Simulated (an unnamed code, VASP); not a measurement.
# One calculation of GaN, two programs

```
Ga N
1.0
     3.15418    0.00000    0.00000
    -1.57709    2.73160    0.00000
     0.00000    0.00000   21.34000
Ga N
1 1
Direct
  0.33333 0.66667 0.64131
  0.00000 0.00000 0.64259
```

Alike in both runs: task single point; functional PBEsol; dispersion D4; k mesh 12 × 12 × 1; occupations gaussian, width 0.04 eV; no spin polarisation.

|  | VASP | unnamed code |
| --- | --- | --- |
| version | VASP 6.6.1 | unnamed code |
| potentials or method | VASP PAW PBE potentials, release 64 (Ga_d, N), cutoff 520 eV | scalar-relativistic, plane waves, PAW |
| valence electrons in the cell | 18 | 18 |

The unnamed code gave:

```
gap on the k mesh at the Fermi level (eV) : 2.48
least direct gap on the mesh (eV)         : 2.66
rms of the force components (eV/Å)        : 0.056
```

What did VASP give for the same quantities?

gap on the k mesh at the Fermi level (eV): 2.49; least direct gap on the mesh (eV): 2.67; rms of the force components (eV/Å): 0.058.

VASP's potentials were made for PBE, not for PBEsol, and the unnamed code warns of the same on its side. Atom by atom the forces differ by 0.002 eV/Å (rms over components). The unnamed code's warnings: xc potential rough in thin density.

How long it took:

- unnamed code: 3.5 s of wall time on 2 threads of an AMD EPYC 7R43 (Zen 3), started by `dft run input.yaml --threads 2 --pin off --max-ram 5120MiB --backend cpu --events-out ev --progress --plain --runs-dir out`.

Each run was timed once on a shared host, so it is rough. A time includes anything else that the run computed. The unnamed code was a development build.
